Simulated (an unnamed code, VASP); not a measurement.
Two plane-wave programs on SiC

File POSCAR:

```
SiC
1.0
   -0.0652200000      2.1740000000      2.1740000000
    2.1087800000      0.0000000000      2.1087800000
    2.1740000000      2.1740000000     -0.0652200000
Si C
1 1
Direct
    0.0000000000      0.0000000000      0.0000000000
    0.7500000000      0.7500000000      0.7500000000
```

The input INCAR.step1:

```
PREC = Accurate
ENCUT = 520
ISMEAR = 0
SIGMA = 0.05
LREAL = F
LASPH = T
NELM = 100
NBANDS = 11
GGA = PE
ALGO = Normal
EDIFF = 1E-4
LWAVE = T
LCHARG = F
```

The input INCAR.step2:

```
PREC = Accurate
ENCUT = 520
EDIFF = 1E-6
ISMEAR = 0
SIGMA = 0.05
LREAL = F
LASPH = T
NELM = 100
ALGO = Normal
ISIF = 2
LWAVE = F
LCHARG = F
METAGGA = R2SCAN
LMIXTAU = T
NBANDS = 11
ISTART = 1
```

KPOINTS

```
regular mesh
0
Gamma
  12 12 12
```

Input for the unnamed code:

```yaml
crystal:
  lattice:
    - [-0.06522, 2.174, 2.174]
    - [2.10878, 0.0, 2.10878]
    - [2.174, 2.174, -0.06522]
  atoms:
    - { symbol: Si, position: [0.0, 0.0, 0.0] }
    - { symbol: C, position: [0.75, 0.75, 0.75] }
basis:
  ecutwfc: 500
kpoints:
  mp_grid: { grid: [12, 12, 12] }
hamiltonian:
  xc: r2scan
scf:
  occupations: { method: gaussian, width: 0.05 }
output:
  forces: true
  stress: true
  eigenvalues: true
  write_density: true
  write_potential: true
  elf: true
  volumetric_format: npy
```

Change from the starting cell: strain -0.0600 x Voigt [0, 0, 0, 0, 1, 0], atoms carried along.

Alike in both runs: task single point; functional r2SCAN; k mesh 12 × 12 × 12; occupations gaussian, width 0.05 eV; no spin polarisation.

|  | VASP | unnamed code |
| --- | --- | --- |
| version | VASP 6.6.1 | unnamed code |
| potentials or method | VASP PAW PBE potentials, release 64 (Si, C) | scalar-relativistic, plane waves, PAW |
| plane-wave cutoff (eV) | 520 | 500 |
| valence electrons in the cell | 8 | 8 |

|  | VASP | unnamed code | unnamed code less VASP |
| --- | --- | --- | --- |
| gap on the k mesh at the Fermi level (eV) | 1.39 | 1.38 | -0.008 |
| least direct gap on the mesh (eV) | 4.43 | 4.42 | -0.010 |
| pressure (GPa) | 2.2 | 2.4 | +0.18 |
| traceless stress, the component that is largest in VASP (GPa) | 17.45 | 17.38 | -0.073 |
| rms of the force components (eV/Å) | 0.277 | 0.279 | +0.0024 |

VASP's potentials were made for PBE, not for r2SCAN. Atom by atom the forces differ by 0.002 eV/Å (rms over components).

Run times:

|  | unnamed code | VASP |
| --- | --- | --- |
| wall time | 6.6 s | not given |
| run on | 1 thread | 1 core |
| processor | Intel Xeon 6975P-C (Granite Rapids) | AMD EPYC 7R43 (Zen 3) |
| launch command | `dft run input.yaml --threads 1 --pin off --max-ram 2560MiB --backend cpu --events-out ev --progress --plain --runs-dir out` | `mpirun -np 1 vasp_std > vasp.out` |

Each time is that of a single run on a host shared with other jobs, which can slow it. A run may also have computed things that aren't shown. The unnamed code was a development build.
